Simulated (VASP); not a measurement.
# InP (I-4m2) in VASP: single point with HSE06

Aim: the single point of InP with HSE06.

Program: VASP 6.6.1. These are calculated values, not measurements. Logs are shortened: lines on timing, memory, paths and dates and some standing lists are left out, and cuts for length are marked.

### Step 1. The cell of the first run

The structure is tetragonal, space group I-4m2 (No. 119). The conventional cell has a = 4.177 Å, b = 4.177 Å, c = 5.612 Å, α = 90.00°, β = 90.00°, γ = 90.00°. In (site symmetry -4m2) has 4 P at 2.52 Å within 3.3 Å. Within 3.3 Å of P (site symmetry -4m2) lie 4 In at 2.52 Å.

### Step 2. Single point, HSE06 (uniaxial x strain -5.0%)

Contents of POSCAR:

```
InP
1.0
    0.0000000000      2.9537876506      2.9537876506
    2.8060982681      0.0000000000      2.9537876506
    2.8060982681      2.9537876506      0.0000000000
In P
1 1
Direct
    0.0000000000      0.0000000000      0.0000000000
    0.2500000000      0.2500000000      0.2500000000
```

Contents of INCAR.step1:

```
ALGO = Normal
EDIFF = 1E-5
ENCUT = 520
GGA = PE
ISIF = 2
ISMEAR = 0
KPAR = 4
LASPH = True
LCHARG = False
LREAL = False
LWAVE = True
NBANDS = 16
NELM = 100
PREC = Accurate
SIGMA = 0.01
```

Contents of INCAR.step2:

```
ALGO = Normal
EDIFF = 1E-6
ENCUT = 520
GGA = PE
HFSCREEN = 0.2079
ISIF = 2
ISMEAR = 0
ISTART = 1
KPAR = 4
LASPH = True
LCHARG = False
LHFCALC = True
LREAL = False
LWAVE = False
NBANDS = 16
NELM = 100
PREC = Accurate
PRECFOCK = Normal
SIGMA = 0.01
```

Contents of KPOINTS:

```
k-points
0
Gamma
  6 6 6
```

Potentials or basis: VASP PAW PBE potentials, release 64 (In_d, P).

On the command line:

```bash
cat potpaw_PBE.64/In_d/POTCAR potpaw_PBE.64/P/POTCAR > POTCAR
cp INCAR.step1 INCAR
mpirun -np 4 vasp_std > vasp.out
cp INCAR.step2 INCAR
mpirun -np 4 vasp_std > vasp.out
```

OUTCAR:

```text
EDIFF = 1E-6
   ENCUT = 520
   GGA = PE
   HFSCREEN = 0.2079
   ISIF = 2
   ISMEAR = 0
   ISTART = 1
   LASPH = True
   LHFCALC = True
   LREAL = False
   NELM = 100
   PREC = Accurate
   PRECFOCK = Normal

 ion  position               nearest neighbor table
   1  0.000  0.000  0.000-   2 2.52   2 2.52   2 2.52   2 2.52
   2  0.250  0.250  0.250-   1 2.52   1 2.52   1 2.52   1 2.52

  LATTYP: Found a body centered tetragonal cell.
 ALAT       =     4.1772865558
 C/A-ratio  =     1.3435028843

  Lattice vectors:

 A1 = (  -2.8060982681,   0.0000000000,  -2.9537876506)
 A2 = (  -2.8060982681,   0.0000000000,   2.9537876506)
 A3 = (   2.8060982681,   2.9537876506,   0.0000000000)

Analysis of symmetry for initial positions (statically):
=====================================================================
 Subroutine PRICEL returns:
 Original cell was already a primitive cell.

 Routine SETGRP: Setting up the symmetry group for a
 body centered tetragonal supercell.

 Subroutine GETGRP returns: Found  8 space group operations
 (whereof  8 operations were pure point group operations)
 out of a pool of 16 trial point group operations.

The static configuration has the point symmetry D_2d.

Analysis of symmetry for dynamics (positions and initial velocities):
=====================================================================
 Subroutine PRICEL returns:
 Original cell was already a primitive cell.

 Routine SETGRP: Setting up the symmetry group for a
 body centered tetragonal supercell.

 Subroutine GETGRP returns: Found  8 space group operations
 (whereof  8 operations were pure point group operations)
 out of a pool of 16 trial point group operations.

The dynamic configuration has the point symmetry D_2d.

 Subroutine INISYM returns: Found  8 space group operations
 (whereof  8 operations are pure point group operations),
 and found     1 'primitive' translations

----------------------------------------------------------------------------------------

                                     Primitive cell

  volume of cell :      48.9656
[... 89 lines left out ...]
   EDIFF  = 0.1E-05   stopping-criterion for ELM
   LREAL  =      F    real-space projection
   EDIFFG = 0.1E-04   stopping-criterion for IOM
   NSW    =      0    number of steps for IOM
   IBRION =     -1    ionic relax: 0-MD 1-quasi-New 2-CG
   NFREE  =      0    steps in history (QN), initial steepest desc. (CG)
   ISIF   =      2    stress and relaxation
   ISYM   =      3    0-nonsym 1-usesym 2-fastsym
   POTIM  = 0.5000    time-step for ionic-motion
   TEBEG  =    0.0;   TEEND  =   0.0 temperature during run
   PSTRESS=    0.0 pullay stress
   NELECT =      18.0000    total number of electrons
   NUPDOWN=      -1.0000    fix difference up-down
   EMIN   =  10.00;   EMAX   =-10.00  energy-range for DOS
   EFERMI =   0.00;   METHOD = LEGACY
   ISMEAR =     0;   SIGMA  =   0.01  broadening in eV -4-tet -1-fermi 0-gaus
   EFERMI_NEDOS =   21; number of points for ismear=-14 and -15
   IALGO  =     38    algorithm
   IMIX   =      1    mixing-type and parameters
     AMIX     =   0.40;   BMIX     =  1.00
     AMIX_MAG =   1.60;   BMIX_MAG =  1.00
  volume/ion in A,a.u.               =      24.48       165.22
  Fermi-wavevector in a.u.,A,eV,Ry     =   1.172740  2.216158 18.712363  1.375320
  Thomas-Fermi vector in A             =   2.309164
   LORBIT       =      0    0 simple, 1 ext, 2 COOP (PROOUT), +10 PAW based schemes
   GGA     = PE    functional components
   LHFCALC =     T    Hartree Fock is set to
   PRECFOCK=normal    Normal, Fast or Accurate (Low or Medium for compatibility)
   ENCUT4O =  -1.0   cutoff for four orbital integrals eV
   NKREDX  =     1    reduce k-point grid by
   NKREDY  =     1    reduce k-point grid by
   NKREDZ  =     1    reduce k-point grid by
   AEXX    =    0.2500 exact exchange contribution
   HFSCREEN=    0.2079 screening length (either q_TF or 0.3 A-1)
   HFSCREENC=   0.2079 screening length for correlation (either q_TF or 0.3 A-1)
   ENCUTFOCK=  -1.0 apply spherical cutoff to Coloumb kernel
   IVDW    =     0    specifies the selected vdW correction
   LEPSILON=     F    determine dielectric tensor
   LRPA    =     F    only Hartree local field effects (RPA)
 non-spin polarized calculation
 Gauss-broadening in eV      SIGMA  =   0.01
  energy-cutoff  :      520.00
  volume of cell :       48.97
 maximum number of plane-waves:      1339
  NGX = 24; NGY = 24; NGZ = 24

 number of electron      17.9999999 magnetization

 Free energy of the ion-electron system (eV)
  ---------------------------------------------------
  ext. energy  EPLUGINS =         0.00000000
  ---------------------------------------------------
  free energy    TOTEN  =        -9.94840976 eV

  energy without entropy =       -9.94840976  energy(sigma->0) =       -9.94840976

 E-fermi :   5.3433     XC(G=0):  -7.8288

 val. band max:        5.2296655621   @ k =   0.0000   0.0000   0.0000
 cond. band min:       6.7248214794   @ k =   0.0000   0.0000   0.0000
 fundamental gap:      1.4951559173
 Fermi energy:         5.3433093718

 k-point     1 :       0.0000    0.0000    0.0000
  band No.  band energies     occupation
      1     -10.8693      2.00000
      2     -10.8693      2.00000
      3     -10.8471      2.00000
      4     -10.6918      2.00000
      5     -10.6834      2.00000
      6      -7.8683      2.00000
[... 433 lines left out ...]
      3     -10.7707      2.00000
      4     -10.6907      2.00000
      5     -10.6843      2.00000
      6      -5.3505      2.00000
[... 8 lines left out ...]
     15      17.2641      0.00000
     16      17.5932      0.00000

 [... further k-points ...]

------------------------ aborting loop because EDIFF is reached ----------------------------------------

  FORCE on cell =-STRESS in cart. coord.  units (eV):
  Direction    XX          YY          ZZ          XY          YZ          ZX
  --------------------------------------------------------------------------------------
  -------------------------------------------------------------------------------------
  Total        1.4795871      0.8482822      0.8482822      0.0000000      0.0000000      0.0000000
  in kB       48.4127461     27.7561688     27.7561688      0.0000000      0.0000000      0.0000000
  external PRESSURE =      34.6416946 kB  Pullay stress =       0.0000000 kB

 VOLUME and BASIS-vectors are now :
 -----------------------------------------------------------------------------
  energy-cutoff  :      520.00
  volume of cell :       48.97
      direct lattice vectors                 reciprocal lattice vectors
     0.000000000  2.953787651  2.953787651    -0.178183354  0.169274186  0.169274186
     2.806098268  0.000000000  2.953787651     0.178183354 -0.169274186  0.169274186
     2.806098268  2.953787651  0.000000000     0.178183354  0.169274186 -0.169274186

 POSITION                                       TOTAL-FORCE (eV/Angst)
 -----------------------------------------------------------------------------------
      0.00000      0.00000      0.00000         0.000000     -0.000000     -0.000000
      1.40305      1.47689      1.47689        -0.000000      0.000000      0.000000
 -----------------------------------------------------------------------------------
    total drift:                                0.000002      0.000004      0.000004

  FREE ENERGIE OF THE ION-ELECTRON SYSTEM (eV)
  ---------------------------------------------------
  free  energy   TOTEN  =        -9.9484097625 eV

  energy  without entropy=       -9.9484097625  energy(sigma->0) =       -9.94840976
```

OSZICAR.step1:

```text
N       E                     dE             d eps       ncg     rms          rms(c)
DAV:   1     0.113773008335E+03    0.11377E+03   -0.84133E+03   960   0.127E+03
DAV:   2    -0.109974457467E+01   -0.11487E+03   -0.10988E+03  1072   0.308E+02
DAV:   3    -0.855399739255E+01   -0.74543E+01   -0.74207E+01  1264   0.749E+01
DAV:   4    -0.875370243873E+01   -0.19971E+00   -0.19965E+00  1240   0.132E+01
DAV:   5    -0.876339786298E+01   -0.96954E-02   -0.96952E-02  1432   0.244E+00    0.594E+00
DAV:   6    -0.835526886947E+01    0.40813E+00   -0.62830E-01  1512   0.134E+01    0.357E+00
DAV:   7    -0.832190240924E+01    0.33366E-01   -0.17125E-01  1368   0.342E+00    0.128E+00
DAV:   8    -0.832221725078E+01   -0.31484E-03   -0.17315E-02  1224   0.156E+00    0.372E-01
DAV:   9    -0.832283278700E+01   -0.61554E-03   -0.13522E-03  1200   0.369E-01    0.172E-01
DAV:  10    -0.832298500602E+01   -0.15222E-03   -0.27314E-04  1464   0.246E-01    0.107E-01
DAV:  11    -0.832305839979E+01   -0.73394E-04   -0.13736E-04  1128   0.114E-01    0.530E-02
DAV:  12    -0.832305750278E+01    0.89701E-06   -0.86463E-06   872   0.256E-02
   1 F= -.83230575E+01 E0= -.83230575E+01  d E =-.367772E-11
```

Run time: 29 min. Hardware: 4 MPI ranks of Oxide Virtual Turin-like, shared host; peak memory 0.27 GiB.

What came out:

| Property | Result |
| --- | --- |
| Free energy | -9.9484 eV |
| Pressure | 3.5 GPa |
| Band gap on the k mesh | 1.50 eV |

Levels at points of the mesh, in eV from the valence-band top:
| k point | band 7 | band 8 | band 9 | band 10 | band 11 | band 12 |
| --- | --- | --- | --- | --- | --- | --- |
| (0.00, 0.00, 0.00) | -0.24 | -0.24 | 0.00 | 1.50 | 4.73 | 4.80 |
| (0.50, 0.00, 0.00) | -6.56 | -1.44 | -1.08 | 2.13 | 5.30 | 5.76 |
| (0.50, 0.50, 0.00) | -6.64 | -2.70 | -2.66 | 2.26 | 3.00 | 10.25 |
| (0.00, 0.50, 0.50) | -6.29 | -3.00 | -3.00 | 1.97 | 2.50 | 10.80 |

Caveat: the cell differs from its parent crystal (uniaxial x strain -5.0%); the cell stands under pressure; the PAW data sets were made with another functional, which shifts forces and pressure a little; spin-orbit coupling is left out, which moves the levels of the heavy elements. A k mesh can miss the band edges.
